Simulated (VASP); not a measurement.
# TaC6N (P3m1) in VASP: single point with PBE

Aim: the single point of TaC6N with PBE.

Everything below comes from runs of VASP 6.6.1. Logs are shortened: lines on timing, memory, paths and dates and some standing lists are left out, and cuts for length are marked.

## Step 1: The cell of the first run

Symmetry: P3m1, No. 156, trigonal system. The conventional cell has a = 2.618 Å, b = 2.618 Å, c = 14.565 Å, α = 90.00°, β = 90.00°, γ = 120.00°. Ta (site symmetry 3m) has 3 N at 1.95 Å and 6 Ta at 2.62 Å and 6 C at 2.63 to 2.64 Å within 2.7 Å. Within 2.0 Å of C (site symmetry 3m) lie 3 C at 1.51 Å. C (site symmetry 3m) has 3 C at 1.51 Å within 2.0 Å. Within 2.0 Å of C (site symmetry 3m) lie 3 C at 1.51 Å. C (site symmetry 3m) has 3 C at 1.51 Å within 2.0 Å. Within 2.0 Å of C (site symmetry 3m) lie 3 C at 1.51 Å. C (site symmetry 3m) has 3 C at 1.51 Å within 2.0 Å. N (site symmetry 3m) has 3 Ta at 1.95 Å and 6 N at 2.62 Å within 2.7 Å.

## Step 2: Single point, PBE

Input file INCAR:

```
SYSTEM = TaC6N
  PREC = Accurate
  ENCUT = 600
  EDIFF = 1E-6
  ISMEAR = 0
  SIGMA = 0.1
  LREAL = .FALSE.
  LASPH = .TRUE.
  NELM = 120
  ALGO = Normal
  ISIF = 2
  LWAVE = .FALSE.
  LCHARG = .TRUE.
  GGA = PE
  LELF = .TRUE.
  LVHAR = .TRUE.
  NBANDS = 30
  GGA_COMPAT = .FALSE.
```

Input file KPOINTS:

```
Automatic mesh
0
G
  6 6 2
  0 0 0
```

Input file POSCAR:

```
TaC6N
1.0
    2.6183425017      0.0000000000      0.0000000000
   -1.3091712509      2.2675511223      0.0000000000
    0.0000000000      0.0000000000     14.5654070707
Ta C N
1 6 1
Direct
    0.0000000000      0.0000000000      0.9888996467
    0.3333333333      0.6666666667      0.8404820308
    0.6666666667      0.3333333333      0.8410117683
    0.3333333333      0.6666666667      0.5776811880
    0.0000000000      0.0000000000      0.5779773012
    0.0000000000      0.0000000000      0.3040957629
    0.6666666667      0.3333333333      0.3042162807
    0.3333333333      0.6666666667      0.0736360215
```

Potentials or basis: VASP PAW PBE potentials, release 64 (Ta_pv, C, N).

The run is started by

```console
cat potpaw_PBE.64/Ta_pv/POTCAR potpaw_PBE.64/C/POTCAR potpaw_PBE.64/N/POTCAR > POTCAR
mpirun -np 1 vasp_std > vasp.out
```

OUTCAR:

```text
SYSTEM = TaC6N
   PREC = Accurate
   ENCUT = 600
   EDIFF = 1E-6
   ISMEAR = 0
   LREAL = .FALSE.
   LASPH = .TRUE.
   NELM = 120
   ISIF = 2
   GGA = PE

 ion  position               nearest neighbor table
   1  0.000  0.000  0.989-   8 1.95   8 1.95   8 1.95   3 2.63   3 2.63   3 2.63   2 2.64   2 2.64
                             2 2.64
   2  0.333  0.667  0.840-   3 1.51   3 1.51   3 1.51   1 2.64   1 2.64   1 2.64
   3  0.667  0.333  0.841-   2 1.51   2 1.51   2 1.51   1 2.63   1 2.63   1 2.63
   4  0.333  0.667  0.578-   5 1.51   5 1.51   5 1.51
   5  0.000  0.000  0.578-   4 1.51   4 1.51   4 1.51
   6  0.000  0.000  0.304-   7 1.51   7 1.51   7 1.51
   7  0.667  0.333  0.304-   6 1.51   6 1.51   6 1.51
   8  0.333  0.667  0.074-   1 1.95   1 1.95   1 1.95

  LATTYP: Found a hexagonal cell.
 ALAT       =     2.6183425017
 C/A-ratio  =     5.5628349084

  Lattice vectors:

 A1 = (   2.6183425017,   0.0000000000,   0.0000000000)
 A2 = (  -1.3091712509,   2.2675511223,   0.0000000000)
 A3 = (   0.0000000000,   0.0000000000,  14.5654070707)

Analysis of symmetry for initial positions (statically):
=====================================================================
 Subroutine PRICEL returns:
 Original cell was already a primitive cell.

 Routine SETGRP: Setting up the symmetry group for a
 hexagonal supercell.

 Subroutine GETGRP returns: Found  6 space group operations
 (whereof  6 operations were pure point group operations)
 out of a pool of 24 trial point group operations.

The static configuration has the point symmetry C_3v.

Analysis of symmetry for dynamics (positions and initial velocities):
=====================================================================
 Subroutine PRICEL returns:
 Original cell was already a primitive cell.

 Routine SETGRP: Setting up the symmetry group for a
 hexagonal supercell.

 Subroutine GETGRP returns: Found  6 space group operations
 (whereof  6 operations were pure point group operations)
 out of a pool of 24 trial point group operations.

The dynamic configuration has the point symmetry C_3v.

 Subroutine INISYM returns: Found  6 space group operations
 (whereof  6 operations are pure point group operations),
 and found     1 'primitive' translations

----------------------------------------------------------------------------------------

                                     Primitive cell

  volume of cell :      86.4781

  direct lattice vectors                    reciprocal lattice vectors
     2.618342502  0.000000000  0.000000000     0.381921005  0.220502195  0.000000000
    -1.309171251  2.267551122  0.000000000     0.000000000  0.441004390  0.000000000
     0.000000000  0.000000000 14.565407071     0.000000000  0.000000000  0.068655822

  length of vectors
     2.618342502  2.618342502 14.565407071     0.441004390  0.441004390  0.068655822

  position of ions in fractional coordinates (direct lattice)
     0.000000000  0.000000000  0.988899647
     0.333333333  0.666666667  0.840482031
     0.666666667  0.333333333  0.841011768
     0.333333333  0.666666667  0.577681188
     0.000000000  0.000000000  0.577977301
     0.000000000  0.000000000  0.304095763
     0.666666667  0.333333333  0.304216281
     0.333333333  0.666666667  0.073636022

  ion indices of the primitive-cell ions
   primitive index   ion index
                 1           1
                 2           2
                 3           3
                 4           4
                 5           5
                 6           6
                 7           7
                 8           8

----------------------------------------------------------------------------------------

 KPOINTS: Automatic mesh

Automatic generation of k-mesh.
 Grid dimensions read from file:
 generate k-points for:    6    6    2

 Generating k-lattice:

  Cartesian coordinates                     Fractional coordinates (reciprocal lattice)
     0.063653501  0.036750366  0.000000000     0.166666667  0.000000000  0.000000000
     0.000000000  0.073500732  0.000000000     0.000000000  0.166666667  0.000000000
     0.000000000  0.000000000  0.034327911     0.000000000  0.000000000  0.500000000

  Length of vectors
     0.073500732  0.073500732  0.034327911

  Shift w.r.t. Gamma in fractional coordinates (k-lattice)
     0.000000000  0.000000000  0.000000000

 Subroutine IBZKPT returns following result:
 ===========================================

 Found     14 irreducible k-points:

 Following reciprocal coordinates:
            Coordinates               Weight
  0.000000  0.000000  0.000000      1.000000
  0.166667  0.000000  0.000000      6.000000
  0.333333  0.000000  0.000000      6.000000
  0.500000  0.000000  0.000000      3.000000
  0.166667  0.166667  0.000000      6.000000
  0.333333  0.166667  0.000000     12.000000
  0.333333  0.333333  0.000000      2.000000
  0.000000  0.000000  0.500000      1.000000
  0.166667  0.000000  0.500000      6.000000
  0.333333  0.000000  0.500000      6.000000
  0.500000  0.000000  0.500000      3.000000
  0.166667  0.166667  0.500000      6.000000
  0.333333  0.166667  0.500000     12.000000
  0.333333  0.333333  0.500000      2.000000
   k-points           NKPTS =     14   k-points in BZ     NKDIM =     14   number of bands    NBANDS=     30
   number of dos      NEDOS =    301   number of ions     NIONS =      8
   total plane-waves  NPLWV =  69120
   dimension x,y,z NGX =    24 NGY =   24 NGZ =  120
   dimension x,y,z NGXF=    48 NGYF=   48 NGZF=  240
   ions per type =               1   6   1
   NGX,Y,Z   is equivalent  to a cutoff of  15.24, 15.24, 13.70 a.u.
   NGXF,Y,Z  is equivalent  to a cutoff of  30.48, 30.48, 27.39 a.u.
 SYSTEM =  TaC6N
   PREC   = accura    normal or accurate (medium, high low for compatibility)
   ISTART =      0    job   : 0-new  1-cont  2-samecut
   ICHARG =      2    charge: 1-file 2-atom 10-const
   ISPIN  =      1    spin polarized calculation?
   LNONCOLLINEAR =      F non collinear calculations
   LSORBIT =      F    spin-orbit coupling
   LASPH  =      T    aspherical Exc in radial PAW
   ENCUT  =  600.0 eV  44.10 Ry    6.64 a.u.   5.23  5.23 29.09*2*pi/ulx,y,z
   NELM   =    120;   NELMIN=  2; NELMDL= -5     # of ELM steps
   EDIFF  = 0.1E-05   stopping-criterion for ELM
   LREAL  =      F    real-space projection
[... 7 lines left out ...]
   TEBEG  =    0.0;   TEEND  =   0.0 temperature during run
   PSTRESS=    0.0 pullay stress
   NELECT =      40.0000    total number of electrons
   NUPDOWN=      -1.0000    fix difference up-down
   EMIN   =  10.00;   EMAX   =-10.00  energy-range for DOS
   EFERMI =   0.00;   METHOD = LEGACY
   ISMEAR =     0;   SIGMA  =   0.10  broadening in eV -4-tet -1-fermi 0-gaus
   EFERMI_NEDOS =   21; number of points for ismear=-14 and -15
   IALGO  =     38    algorithm
   IMIX   =      4    mixing-type and parameters
     AMIX     =   0.40;   BMIX     =  1.00
     AMIX_MAG =   1.60;   BMIX_MAG =  1.00
  volume/ion in A,a.u.               =      10.81        72.95
  Fermi-wavevector in a.u.,A,eV,Ry     =   1.266075  2.392535 21.809404  1.602946
  Thomas-Fermi vector in A             =   2.399295
   LORBIT       =      0    0 simple, 1 ext, 2 COOP (PROOUT), +10 PAW based schemes
   GGA     = PE    functional components
   LHFCALC =     F    Hartree Fock is set to
   AEXX    =    0.0000 exact exchange contribution
   IVDW    =     0    specifies the selected vdW correction
   LEPSILON=     F    determine dielectric tensor
   LRPA    =     F    only Hartree local field effects (RPA)
 non-spin polarized calculation
 Gauss-broadening in eV      SIGMA  =   0.10
  energy-cutoff  :      600.00
  volume of cell :       86.48
 maximum number of plane-waves:      2916
 NGX is ok and might be reduce to    24

 number of electron      39.9999997 magnetization

 Free energy of the ion-electron system (eV)
  ---------------------------------------------------
  ext. energy  EPLUGINS =         0.00000000
  ---------------------------------------------------
  free energy    TOTEN  =       -71.08523504 eV

  energy without entropy =      -71.05737584  energy(sigma->0) =      -71.07130544

 E-fermi :   4.2673     XC(G=0): -10.1814

 val. band max:        4.2439551226   @ k =   0.3333   0.3333   0.5000
 cond. band min:       4.3027027209   @ k =   0.3333   0.1667   0.0000
 fundamental gap:      0.0587475983
 Fermi energy:         4.2672799055

 k-point     1 :       0.0000    0.0000    0.0000
  band No.  band energies     occupation
      1     -30.8882      2.00000
      2     -29.2661      2.00000
      3     -29.2661      2.00000
      4     -16.2407      2.00000
      5     -13.8622      2.00000
      6     -13.8237      2.00000
[... 22 lines left out ...]
     29      11.4629      0.00000
     30      11.4643      0.00000

 k-point     2 :       0.1667    0.0000    0.0000
  band No.  band energies     occupation
      1     -30.7478      2.00000
      2     -30.0422      2.00000
      3     -29.4289      2.00000
      4     -15.6341      2.00000
      5     -13.2757      2.00000
      6     -13.2388      2.00000
[... 22 lines left out ...]
     29      11.2281      0.00000
     30      11.6251      0.00000

 k-point     3 :       0.3333    0.0000    0.0000
  band No.  band energies     occupation
      1     -31.4263      2.00000
      2     -30.4260      2.00000
      3     -29.7406      2.00000
      4     -13.9116      2.00000
      5     -11.5551      2.00000
      6     -11.5229      2.00000
[... 352 lines left out ...]
     29      12.4168      0.00000
     30      12.5075      0.00000

 k-point    14 :       0.3333    0.3333    0.5000
  band No.  band energies     occupation
      1     -31.3422      2.00000
      2     -31.1438      2.00000
      3     -30.1917      2.00000
      4     -10.2712      2.00000
      5     -10.1268      2.00000
      6      -9.4080      2.00000
[... 22 lines left out ...]
     29      13.9469      0.00000
     30      14.0975      0.00000

------------------------ aborting loop because EDIFF is reached ----------------------------------------

  FORCE on cell =-STRESS in cart. coord.  units (eV):
  Direction    XX          YY          ZZ          XY          YZ          ZX
  --------------------------------------------------------------------------------------
  -------------------------------------------------------------------------------------
  Total       -0.0108471     -0.0108471      0.9256195      0.0000000      0.0000000      0.0000000
  in kB       -0.2009646     -0.2009646     17.1489256      0.0000000      0.0000000      0.0000000
  external PRESSURE =       5.5823321 kB  Pullay stress =       0.0000000 kB

 VOLUME and BASIS-vectors are now :
 -----------------------------------------------------------------------------
  energy-cutoff  :      600.00
  volume of cell :       86.48
      direct lattice vectors                 reciprocal lattice vectors
     2.618342502  0.000000000  0.000000000     0.381921005  0.220502195  0.000000000
    -1.309171251  2.267551122  0.000000000     0.000000000  0.441004390  0.000000000
     0.000000000  0.000000000 14.565407071     0.000000000  0.000000000  0.068655822

 POSITION                                       TOTAL-FORCE (eV/Angst)
 -----------------------------------------------------------------------------------
      0.00000      0.00000     14.40373         0.000000     -0.000000     -0.720608
     -0.00000      1.51170     12.24196        -0.000000     -0.000000      0.021446
      1.30917      0.75585     12.24968         0.000000      0.000000     -0.066801
     -0.00000      1.51170      8.41416        -0.000000      0.000000      0.074130
      0.00000      0.00000      8.41847        -0.000000      0.000000     -0.086097
      0.00000      0.00000      4.42928        -0.000000     -0.000000      0.043148
      1.30917      0.75585      4.43103         0.000000     -0.000000     -0.047784
     -0.00000      1.51170      1.07254         0.000000     -0.000000      0.782566
 -----------------------------------------------------------------------------------
    total drift:                                0.000000     -0.000000     -0.000425

  FREE ENERGIE OF THE ION-ELECTRON SYSTEM (eV)
  ---------------------------------------------------
  free  energy   TOTEN  =       -71.0852350352 eV

  energy  without entropy=      -71.0573758401  energy(sigma->0) =      -71.07130544
```

Wall time 68 s (1 thread of Intel Xeon (Emerald Rapids), shared host); peak memory 0.26 GiB.

Results:

| Item | Value |
| --- | --- |
| Free energy | -71.0852 eV |
| Pressure | 0.6 GPa |
| Largest force | 0.783 eV/Å |
| Band gap on the k mesh | zero (bands 20 and 21 overlap by 0.76 eV) |

Forces in eV/Å, atoms in the order of the input:
```
Ta   0.000  0.000 -0.721
C    0.000  0.000  0.021
C    0.000  0.000 -0.067
C    0.000  0.000  0.074
C    0.000  0.000 -0.086
C    0.000  0.000  0.043
C    0.000  0.000 -0.048
N    0.000  0.000  0.783
```

Caveat: the k points lie up to 0.46 Å⁻¹ apart, too coarse for converged energies and pressures of a metal; spin-orbit coupling is left out, which moves the levels of the heavy elements; this functional lacks dispersion, which binds layers or chains, so the pressure and a relaxed spacing across them are unreliable.

The gap in the log of VASP goes by the Fermi energy; the results here count the filled bands.